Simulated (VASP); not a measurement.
Write the native input for VASP 6.6.1 that does the following.

- Task: single point
- Functional: PBE
- Dispersion: D3(BJ)
- Potentials or basis: VASP PAW PBE potentials, release 64 (Sn_d, S, Se, H)
- Cutoff: 400 eV
- k mesh: 9 × 9 × 1
- Occupations: gaussian, width 0.05 eV
- Spin: collinear spin
- Starting moments: [0.0, 0.0, 0.0, 1.0] μB
- Dipole correction: yes
- Further INCAR settings: ALGO = Normal; EDIFF = 1e-06; NBANDS = 26; NELMDL = -8

The structure of SnHSeS lies in POSCAR:

```
SnHSeS
1.0
    3.6702597540      0.0000000000      0.0000000000
   -1.8351298770      3.1785381854      0.0000000000
    0.0000000000      0.0000000000     20.3330043968
Sn S Se H
1 1 1 1
Direct
    0.0000000000      0.0000000000      0.2826327887
    0.3333333333      0.6666666667      0.3606453947
    0.3333333333      0.6666666667      0.1967244939
    0.7777777778      0.2222222222      0.4791719023
```

These files were run (other wordings do the same):

INCAR

```
PREC = Accurate
ENCUT = 400
EDIFF = 1E-6
ISMEAR = 0
SIGMA = 0.05
LREAL = False
LASPH = True
NELM = 200
ALGO = Normal
ISIF = 2
LWAVE = False
LCHARG = False
ISPIN = 2
MAGMOM = 0 0 0 1
LORBIT = 11
LDIPOL = True
IDIPOL = 3
DIPOL = 0.5 0.5 0.330
GGA = PE
IVDW = 12
NBANDS = 26
GGA_COMPAT = False
NELMDL = -8
```

KPOINTS

```
Automatic mesh
0
Gamma
  9 9 1
```

Potentials or basis: VASP PAW PBE potentials, release 64 (Sn_d, S, Se, H).

Command:

```sh
$ cat potpaw_PBE.64/Sn_d/POTCAR potpaw_PBE.64/S/POTCAR potpaw_PBE.64/Se/POTCAR potpaw_PBE.64/H/POTCAR > POTCAR
$ mpirun -np 1 vasp_std > vasp.out
```

Results of the run:

| Quantity | Value |
| --- | --- |
| Largest force | 0.075 eV/Å |
| Band gap on the k mesh | 0.17 eV (least direct gap 0.48 eV) |
| Net moment | 1.00 μB per cell |
| Site moments | Sn +0.01; S +0.01; Se +0.01; H +0.37 μB |
| Valence electrons inside the program's atomic spheres | Sn 12.12; S 3.67; Se 3.81; H 0.38 |
| Dispersion energy per atom | -0.199 eV |

Caveat: spin-orbit coupling is left out, which moves the levels of the heavy elements.

Wall time 9.4 min on 1 thread of Oxide Virtual Turin-like Processor, on a shared host, peak memory 0.41 GiB.
